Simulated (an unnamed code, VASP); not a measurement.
**Two plane-wave programs on Al3Ni5**

Contents of INCAR:

```
SYSTEM = Al3Ni5
PREC     = Accurate       ! precision mode
ENCUT    = 600            ! plane-wave cutoff, eV
EDIFF    = 1E-6           ! SCF threshold, eV
ISMEAR   = 0              ! smearing method
SIGMA    = 0.1            ! smearing width, eV
LREAL    = .FALSE.        ! projectors in reciprocal space
LASPH    = .TRUE.         ! aspherical terms in the spheres
NELM     = 100            ! most SCF steps
ALGO     = Fast           ! electronic algorithm
ISIF     = 3              ! what is computed and relaxed
LWAVE    = .FALSE.        ! write WAVECAR
LCHARG   = .FALSE.        ! write CHGCAR
IBRION   = 2              ! ionic algorithm
NSW      = 80             ! ionic steps
EDIFFG   = -0.01          ! ionic threshold
```

The input KPOINTS:

```
regular mesh
0
G
  8 8 10
  0 0 0
```

File POSCAR:

```
Al3Ni5
1.0
    3.2778494058     -3.7004715487      0.0000000000
    3.2778494058      3.7004715487      0.0000000000
    0.0000000000      0.0000000000      3.7252733700
Al Ni
3 5
Direct
    0.5000000000      0.5000000000      0.0000000000
    0.7787370100      0.2212629900      0.5000000000
    0.2212629900      0.7787370100      0.5000000000
    0.0000000000      0.0000000000      0.0000000000
    0.0000000000      0.5000000000      0.0000000000
    0.5000000000      0.0000000000      0.0000000000
    0.2758920500      0.2758920500      0.5000000000
    0.7241079500      0.7241079500      0.5000000000
```

Input for the unnamed code:

```yaml
crystal:
  lattice:
    - [3.2778494058, -3.7004715487, 0.0]
    - [3.2778494058, 3.7004715487, 0.0]
    - [0.0, 0.0, 3.72527337]
  atoms:
    - { symbol: Al, position: [0.5, 0.5, 0.0] }
    - { symbol: Al, position: [0.77873701, 0.22126299, 0.5] }
    - { symbol: Al, position: [0.22126299, 0.77873701, 0.5] }
    - { symbol: Ni, position: [0.0, 0.0, 0.0] }
    - { symbol: Ni, position: [0.0, 0.5, 0.0] }
    - { symbol: Ni, position: [0.5, 0.0, 0.0] }
    - { symbol: Ni, position: [0.27589205, 0.27589205, 0.5] }
    - { symbol: Ni, position: [0.72410795, 0.72410795, 0.5] }
basis:
  ecutwfc: 420
kpoints:
  mp_grid: { grid: [8, 8, 10] }
hamiltonian:
  xc: lda
scf:
  occupations: { method: gaussian, width: 0.1 }
output:
  forces: true
  stress: true
  eigenvalues: true
relax:
  adjacent_minimum: "off"
  f_tol: 0.01
  max_steps: 60
  cell: { stress_tol: 0.05 }
```

Alike in both runs: task relaxation of cell and atoms; functional LDA; k mesh 8 × 8 × 10; occupations gaussian, width 0.1 eV; no spin polarisation.

```csv
,VASP,unnamed code
version,VASP 6.6.1,unnamed code
potentials or method,"VASP PAW LDA potentials, release 64 (Al, Ni), cutoff 600 eV","scalar-relativistic, plane waves, PAW"
valence electrons in the cell,59,99
```

```tsv
	VASP	unnamed code	unnamed code less VASP
gap on the k mesh at the Fermi level, each at its own relaxed structure (eV)	none	none	-
relaxed volume (Å³/atom)	10.96	10.95	-0.011
relaxed length of the cell vector where the two differ most (Å)	3.688	3.683	-0.0047
```

LDA's correlation is that of Perdew and Zunger in VASP and of Perdew and Wang (1992) in the unnamed code. A gap of «none» marks a metal or a gap that the smearing closes. VASP's potentials hold 59 valence electrons a cell and the unnamed code's 99, so a difference there can come from the potentials and not from the codes.

Time and hardware:

|  | unnamed code | VASP |
| --- | --- | --- |
| wall time | 195 s | not given |
| run on | 2 threads | 1 core |
| processor | Intel Xeon at 2.5 GHz (Skylake/Cascade Lake) | virtual AMD Turin |
| launch command | `dft run input.yaml --threads 2 --pin off --max-ram 5120MiB --backend cpu --events-out ev --progress --plain --runs-dir out` | `mpirun -np 1 vasp_std > vasp.out` |

Each time is that of a single run on a host shared with other jobs, which can slow it. The unnamed code's time covers its whole relaxation, of 5 steps. The unnamed code was a development build.
